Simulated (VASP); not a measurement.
# GaAs (F-43m) in VASP: a series of runs

GaAs is run at these levels: LDA; tasks: vibrations by perturbation theory.

Program: VASP 6.6.1. These are calculated values, not measurements. Logs are shortened: lines on timing, memory, paths and dates and some standing lists are left out, and cuts for length are marked.

## 1. The cell of the first run

Symmetry: F-43m, No. 216, cubic system. Conventional cell: a = 5.579 Å, b = 5.579 Å, c = 5.579 Å, α = 90.00°, β = 90.00°, γ = 90.00°. Within 3.2 Å of Ga (site symmetry -43m) lie 4 As at 2.42 Å. Within 3.2 Å of As (site symmetry -43m) lie 4 Ga at 2.42 Å.

## 2. Vibrations by perturbation theory, LDA

INCAR

```
PREC = Accurate
ENCUT = 510
EDIFF = 1E-8
ISMEAR = 0
SIGMA = 0.01
LREAL = False
LASPH = True
NELM = 120
ALGO = Normal
ISIF = 2
LWAVE = False
LCHARG = False
GGA = CA
NBANDS = 21
IBRION = 8
NSW = 1
LEPSILON = True
GGA_COMPAT = False
```

KPOINTS

```
regular mesh
0
Gamma
  12 12 12
```

POSCAR

```
GaAs
1.0
    0.0000000000      2.7894087883      2.7894087883
    2.7894087883      0.0000000000      2.7894087883
    2.7894087883      2.7894087883      0.0000000000
Ga As
1 1
Direct
    0.0000000000      0.0000000000      0.0000000000
    0.7500000000      0.7500000000      0.7500000000
```

Potentials or basis: VASP PAW LDA potentials, release 64 (Ga_d, As_d).

Started as:

```console
> cat potpaw_LDA.64/Ga_d/POTCAR potpaw_LDA.64/As_d/POTCAR > POTCAR
> mpirun -np 1 vasp_std > vasp.out
```

OUTCAR:

```text
PREC = Accurate
   ENCUT = 510
   EDIFF = 1E-8
   ISMEAR = 0
   LREAL = False
   LASPH = True
   NELM = 120
   ISIF = 2
   GGA = CA
   IBRION = 8
   NSW = 1
   LEPSILON = True

 ion  position               nearest neighbor table
   1  0.000  0.000  0.000-   2 2.42   2 2.42   2 2.42   2 2.42
   2  0.750  0.750  0.750-   1 2.42   1 2.42   1 2.42   1 2.42

  LATTYP: Found a face centered cubic cell.
 ALAT       =     5.5788175766

  Lattice vectors:

 A1 = (   0.0000000000,   2.7894087883,   2.7894087883)
 A2 = (   2.7894087883,   0.0000000000,   2.7894087883)
 A3 = (   2.7894087883,   2.7894087883,   0.0000000000)

Analysis of symmetry for initial positions (statically):
=====================================================================
 Subroutine PRICEL returns:
 Original cell was already a primitive cell.

 Routine SETGRP: Setting up the symmetry group for a
 face centered cubic supercell.

 Subroutine GETGRP returns: Found 24 space group operations
 (whereof 24 operations were pure point group operations)
 out of a pool of 48 trial point group operations.

The static configuration has the point symmetry T_d .

Analysis of symmetry for dynamics (positions and initial velocities):
=====================================================================
 Subroutine PRICEL returns:
 Original cell was already a primitive cell.

 Routine SETGRP: Setting up the symmetry group for a
 face centered cubic supercell.

 Subroutine GETGRP returns: Found 24 space group operations
 (whereof 24 operations were pure point group operations)
 out of a pool of 48 trial point group operations.

The dynamic configuration has the point symmetry T_d .

 Subroutine INISYM returns: Found 24 space group operations
 (whereof 24 operations are pure point group operations),
 and found     1 'primitive' translations

----------------------------------------------------------------------------------------

                                     Primitive cell

  volume of cell :      43.4077

  direct lattice vectors                    reciprocal lattice vectors
     0.000000000  2.789408788  2.789408788    -0.179249453  0.179249453  0.179249453
     2.789408788  0.000000000  2.789408788     0.179249453 -0.179249453  0.179249453
     2.789408788  2.789408788  0.000000000     0.179249453  0.179249453 -0.179249453

  length of vectors
     3.944819739  3.944819739  3.944819739     0.310469160  0.310469160  0.310469160

  position of ions in fractional coordinates (direct lattice)
     0.000000000  0.000000000  0.000000000
     0.750000000  0.750000000  0.750000000

  ion indices of the primitive-cell ions
   primitive index   ion index
                 1           1
                 2           2

----------------------------------------------------------------------------------------

 KPOINTS: regular mesh

Automatic generation of k-mesh.
 Grid dimensions read from file:
 generate k-points for:   12   12   12

 Generating k-lattice:

  Cartesian coordinates                     Fractional coordinates (reciprocal lattice)
    -0.014937454  0.014937454  0.014937454     0.083333333  0.000000000  0.000000000
     0.014937454 -0.014937454  0.014937454     0.000000000  0.083333333  0.000000000
     0.014937454  0.014937454 -0.014937454     0.000000000  0.000000000  0.083333333

  Length of vectors
     0.025872430  0.025872430  0.025872430

  Shift w.r.t. Gamma in fractional coordinates (k-lattice)
     0.000000000  0.000000000  0.000000000

 Subroutine IBZKPT returns following result:
 ===========================================

 Found     72 irreducible k-points:

 Following reciprocal coordinates:
            Coordinates               Weight
  0.000000  0.000000  0.000000      1.000000
  0.083333  0.000000  0.000000      8.000000
[... 680 lines left out ...]
  volume of cell :       43.41
      direct lattice vectors                 reciprocal lattice vectors
     0.000000000  2.789408788  2.789408788    -0.179249453  0.179249453  0.179249453
     2.789408788  0.000000000  2.789408788     0.179249453 -0.179249453  0.179249453
     2.789408788  2.789408788  0.000000000     0.179249453  0.179249453 -0.179249453

 POSITION                                       TOTAL-FORCE (eV/Angst)
 -----------------------------------------------------------------------------------
      0.00000      0.00000      0.00000        -0.000000     -0.000000     -0.000000
      4.18411      4.18411      4.18411         0.000000      0.000000      0.000000
 -----------------------------------------------------------------------------------
    total drift:                                0.000001      0.000001      0.000001

  FREE ENERGIE OF THE ION-ELECTRON SYSTEM (eV)
  ---------------------------------------------------
  free  energy   TOTEN  =        -9.6425465554 eV

  energy  without entropy=       -9.6425465554  energy(sigma->0) =       -9.64254656

 HEAD OF MICROSCOPIC STATIC DIELECTRIC TENSOR (INDEPENDENT PARTICLE, excluding Hartree and local field effects)
 ------------------------------------------------------
          16.623632    -0.000000    -0.000000
           0.000000    16.623632     0.000000
          -0.000000     0.000000    16.623632
 ------------------------------------------------------

 Free energy of the ion-electron system (eV)
  ---------------------------------------------------
  ---------------------------------------------------
  free energy    TOTEN  =        -1.87081218 eV

  energy without entropy =       -1.87081218

------------------------ aborting loop because EDIFF is reached ----------------------------------------

--------------------------------------- Ionic step        2  -------------------------------------------

------------------------ aborting loop because EDIFF is reached ----------------------------------------

--------------------------------------- Ionic step        3  -------------------------------------------

------------------------ aborting loop because EDIFF is reached ----------------------------------------

 PIEZOELECTRIC TENSOR FIELD DIRECTION 3  (e Angst)
 -----------------------------------------------------------------------------
    -0.00092  2.66891  0.00000           (  0.00000  0.01061  0.00000)
     2.66891 -0.00092  0.00000           (  0.01061  0.00000  0.00000)
     0.00000  0.00000 -0.00035           (  0.00000  0.00000  0.00000)

 PIEZOELECTRIC TENSOR FIELD DIRECTION 3  (C/m^2)
 -----------------------------------------------------------------------------
    -0.00034  0.98509  0.00000
     0.98509 -0.00034  0.00000
     0.00000  0.00000 -0.00013

--------------------------------------- Ionic step        4  -------------------------------------------

------------------------ aborting loop because EDIFF is reached ----------------------------------------

[... ionic steps 5 to 6 ...]

--------------------------------------- Ionic step        7  -------------------------------------------

 Free energy of the ion-electron system (eV)
  ---------------------------------------------------
  ---------------------------------------------------
  free energy    TOTEN  =        -0.11598768 eV

  energy without entropy =       -0.11598768

------------------------ aborting loop because EDIFF is reached ----------------------------------------

 INTERNAL STRAIN TENSOR  FOR ION    2  DIRECTION 1   (eV/Angst):
 -----------------------------------------------------------------------------
    -0.00645  0.00000  0.00000
     0.00000  0.00459  7.28902
     0.00000  7.28902  0.00459

 MACROSCOPIC STATIC DIELECTRIC TENSOR (including local field effects in DFT)
 ------------------------------------------------------
          15.885508     0.000000    -0.000000
          -0.000000    15.885508    -0.000000
           0.000000     0.000000    15.885508
 ------------------------------------------------------

 PIEZOELECTRIC TENSOR (including local field effects)  for field in x, y, z        (e  Angst)
          XX          YY          ZZ          XY          YZ          ZX
  --------------------------------------------------------------------------------
  x    -0.00000    -0.00000    -0.00000     0.00000     2.67530     0.00000
  y     0.00000     0.00000     0.00000     0.00000     0.00000     2.67530
  z     0.00000     0.00000     0.00000     2.67530     0.00000     0.00000

 PIEZOELECTRIC TENSOR (including local field effects)  for field in x, y, z        (C/m^2)
          XX          YY          ZZ          XY          YZ          ZX
  --------------------------------------------------------------------------------
  x    -0.00000    -0.00000    -0.00000     0.00000     0.98745     0.00000
  y     0.00000     0.00000     0.00000     0.00000     0.00000     0.98745
  z     0.00000     0.00000     0.00000     0.98745     0.00000     0.00000

 BORN EFFECTIVE CHARGES (including local field effects) (in |e|, cummulative output)
 ---------------------------------------------------------------------------------
 ion    1
    1     2.06575     0.00000     0.00000
    2     0.00000     2.06575     0.00000
    3     0.00000     0.00000     2.06575
 ion    2
    1    -2.06575     0.00000     0.00000
    2     0.00000    -2.06575     0.00000
    3     0.00000     0.00000    -2.06575

 INTERNAL STRAIN TENSOR FOR ION    2 for displacements in x,y,z  (eV/Angst):
          X           Y           Z          XY          YZ          ZX
  --------------------------------------------------------------------------------
  x     0.00000     0.00000     0.00000     0.00000     7.28902     0.00000
  y     0.00000     0.00000     0.00000     0.00000     0.00000     7.28902
  z     0.00000     0.00000     0.00000     7.28902     0.00000     0.00000

 SECOND DERIVATIVES (NOT SYMMETRIZED)
 ------------------------------------
               1X          1Y          1Z          2X          2Y          2Z
  1X   -10.026189    0.000000    0.000000   10.026189    0.000000    0.000000
  1Y     0.000000  -10.026189    0.000000    0.000000   10.026189    0.000000
  1Z     0.000000    0.000000  -10.026189    0.000000    0.000000   10.026189
  2X     9.997048    0.000000    0.000000   -9.997048    0.000000    0.000000
  2Y     0.000000    9.997048    0.000000    0.000000   -9.997048    0.000000
  2Z     0.000000    0.000000    9.997048    0.000000    0.000000   -9.997048

 Eigenvectors and eigenvalues of the dynamical matrix
 ----------------------------------------------------

   1 f  =    8.231393 THz    51.719368 2PiTHz  274.569718 cm-1    34.042291 meV
             X         Y         Z           dx          dy          dz
      0.000000  0.000000  0.000000     0.000000    0.720207    0.000000
      4.184113  4.184113  4.184113     0.000000   -0.693759    0.000000
[... 21 lines left out ...]
   6 f/i=    0.005986 THz     0.037608 2PiTHz    0.199656 cm-1     0.024754 meV
             X         Y         Z           dx          dy          dz
      0.000000  0.000000  0.000000     0.000000    0.000000   -0.693759
      4.184113  4.184113  4.184113     0.000000    0.000000   -0.720207

--------------------------------------------------------------------------------------------------------

 MACROSCOPIC STATIC DIELECTRIC TENSOR IONIC CONTRIBUTION
 ------------------------------------------------------
           1.776856     0.000000     0.000000
           0.000000     1.776856     0.000000
           0.000000     0.000000     1.776856
 ------------------------------------------------------

 ELASTIC MODULI CONTR FROM IONIC RELAXATION (kBar)
 Direction    XX          YY          ZZ          XY          YZ          ZX
 --------------------------------------------------------------------------------
 XX           0.0000      0.0000      0.0000      0.0000      0.0000      0.0000
 YY           0.0000      0.0000      0.0000      0.0000      0.0000      0.0000
 ZZ           0.0000      0.0000      0.0000      0.0000      0.0000      0.0000
 XY           0.0000      0.0000      0.0000   -193.8397      0.0000      0.0000
 YZ           0.0000      0.0000      0.0000      0.0000   -193.8397      0.0000
 ZX           0.0000      0.0000      0.0000      0.0000      0.0000   -193.8397
 --------------------------------------------------------------------------------

 PIEZOELECTRIC TENSOR IONIC CONTR  for field in x, y, z        (C/m^2)
          XX          YY          ZZ          XY          YZ          ZX
  --------------------------------------------------------------------------------
  x     0.00000     0.00000     0.00000     0.00000    -0.55223     0.00000
  y     0.00000     0.00000     0.00000     0.00000     0.00000    -0.55223
  z     0.00000     0.00000     0.00000    -0.55223     0.00000     0.00000
```

It took 45 min on 1 thread of Intel Xeon Platinum 8488C (Sapphire Rapids), shared host; peak memory 0.62 GiB.

What came out:

```
Electronic dielectric tensor (diagonal)                 : 15.89
Born charges (mean of the diagonal)                     : Ga +2.07; As -2.07 e
Highest phonon frequency at Γ, LO-TO splitting left out : 275 cm⁻¹
```

Phonon frequencies in cm⁻¹ (negative: imaginary):
| q point | frequencies |
| --- | --- |
| (0.000, 0.000, 0.000) | 0 0 0 275 275 275 |

Electronic dielectric tensor:
```
15.89  0.00  0.00
 0.00 15.89  0.00
 0.00  0.00 15.89
```

Born effective charge tensors (e):
atom 1, Ga
```
2.07 0.00 0.00
0.00 2.07 0.00
0.00 0.00 2.07
```
atom 2, As
```
-2.07  0.00  0.00
 0.00 -2.07  0.00
 0.00  0.00 -2.07
```

Caveat: the cell stands under pressure or tension, which shifts response properties.

(Continued in part 2 of 2.)
